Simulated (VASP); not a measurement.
Write the native input for VASP 6.6.1 that does the following.

```yaml
Task: relaxation of cell and atoms
Functional: PBE
Potentials_or_basis: VASP PAW PBE potentials, release 64 (Y_sv, Lu, O)
Cutoff: 600 eV
k_mesh: 5 × 5 × 2
Occupations: gaussian, width 0.2 eV
Spin: no spin polarisation
Dipole_correction: no
Further_INCAR_settings: ALGO = Normal; EDIFF = 1e-06; IBRION = 2; EDIFFG = -0.08; NSW = 36; ISIF = 3
```

The structure of YLuO lies in POSCAR:

```
YLuO
1.0
    3.5500000000      0.0000000000      0.0000000000
   -1.7750000000      3.0743901800      0.0000000000
    0.0000000000      0.0000000000     10.7000000000
Y Lu O
2 2 2
Direct
    0.6666666700      0.3333333300      0.3830000000
    0.3333333300      0.6666666700      0.6170000000
    0.3333333300      0.6666666700      0.1370000000
    0.6666666700      0.3333333300      0.8630000000
    0.6666666700      0.3333333300      0.0830000000
    0.3333333300      0.6666666700      0.9170000000
```

These files were run (other wordings do the same):

INCAR

```
SYSTEM = YLuO
ALGO = Normal
EDIFF = 1E-6
EDIFFG = -0.08
ENCUT = 600
GGA = PE
IBRION = 2
ISIF = 3
ISMEAR = 0
LASPH = .TRUE.
LCHARG = .FALSE.
LREAL = .FALSE.
LWAVE = .FALSE.
NELM = 80
NSW = 36
PREC = Accurate
SIGMA = 0.2
```

KPOINTS

```
k-points
0
G
  5 5 2
  0 0 0
```

Potentials or basis: VASP PAW PBE potentials, release 64 (Y_sv, Lu, O).

Command:

```console
$ cat potpaw_PBE.64/Y_sv/POTCAR potpaw_PBE.64/Lu/POTCAR potpaw_PBE.64/O/POTCAR > POTCAR
$ mpirun -np 1 vasp_std > vasp.out
```

It gave:

The relaxed volume is 23.09 Å³/atom. The relaxed cell is a = 3.659 Å, b = 3.659 Å, c = 11.948 Å, α = 90.00°, β = 90.00°, γ = 120.00°. The space group after relaxing (to 0.1 Å) is P-3m1 (No. 164), the energy gained by relaxing is 152.3 meV/atom and the ionic steps are 13. The pressure after relaxing is 0.0 GPa and the largest force after relaxing is 0.027 eV/Å. The band gap on the k mesh is zero (bands 42 and 43 overlap by 0.15 eV).

Caveat: the k points lie up to 0.40 Å⁻¹ apart in the final cell; the volume moved by over 15 % at a fixed basis, so the end points are rough; spin-orbit coupling is left out, which moves the levels of the heavy elements.

Wall time 23 min on 1 thread of Intel(R) Xeon(R) Platinum 8259CL CPU @ 2.50GHz (Skylake/Cascade Lake), on a shared host, peak memory 0.32 GiB.
